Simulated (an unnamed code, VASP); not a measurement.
**Two plane-wave programs on Ca**

Contents of INCAR:

```
ALGO     = Normal         # electronic algorithm
EDIFF    = 1E-7           # SCF threshold, eV
EDIFFG   = -0.005         # ionic threshold
ENCUT    = 600            # plane-wave cutoff, eV
GGA      = PE             # functional
IBRION   = 2              # ionic algorithm
ISIF     = 3              # what is computed and relaxed
ISMEAR   = -1             # smearing method
LASPH    = True           # aspherical terms in the spheres
LCHARG   = False          # write CHGCAR
LREAL    = False          # projectors in reciprocal space
LWAVE    = False          # write WAVECAR
NELM     = 100            # most SCF steps
NSW      = 100            # ionic steps
PREC     = Accurate       # precision mode
SIGMA    = 0.08           # smearing width, eV
```

Contents of KPOINTS:

```
k-points
0
Gamma
  13 13 13
```

The input POSCAR:

```
Ca
1.0
   -2.0281634582      2.0281634582      2.0281634582
    2.0281634582     -2.0281634582      2.0281634582
    2.0281634582      2.0281634582     -2.0281634582
Ca
1
Direct
    0.0000000000      0.0000000000      0.0000000000
```

Input for the unnamed code:

```yaml
crystal:
  lattice:
    - [-2.0281634582, 2.0281634582, 2.0281634582]
    - [2.0281634582, -2.0281634582, 2.0281634582]
    - [2.0281634582, 2.0281634582, -2.0281634582]
  atoms:
    - { symbol: Ca, position: [0.0, 0.0, 0.0] }
kpoints:
  mp_grid: { grid: [13, 13, 13] }
scf:
  occupations: { method: fermi_dirac, width: 0.08 }
hamiltonian:
  xc: pbe
  pseudopotentials: { kind: paw }
output:
  forces: true
  stress: true
relax:
  f_tol: 0.005
  max_steps: 80
  cell: {}
```

Alike in both runs: task relaxation of cell and atoms; functional PBE; k mesh 13 × 13 × 13; occupations fermi-dirac, width 0.08 eV; no spin polarisation.

|  | VASP | unnamed code |
| --- | --- | --- |
| version | VASP 6.6.1 | unnamed code |
| potentials or method | VASP PAW PBE potentials, release 64 (Ca_sv) | PAW with the unnamed code's default frozen-core files, scalar-relativistic |
| plane-wave cutoff (eV) | 600 | 420 |
| valence electrons in the cell | 10 | 10 |

|  | VASP | unnamed code | unnamed code less VASP |
| --- | --- | --- | --- |
| relaxed volume (Å³/atom) | 42.22 | 42.04 | -0.179 |
| relaxed length of the cell vector where the two differ most in proportion (Å) | 3.799 | 3.794 | -0.0054 |

Noted on VASP's run: the volume moved by over 15 %.
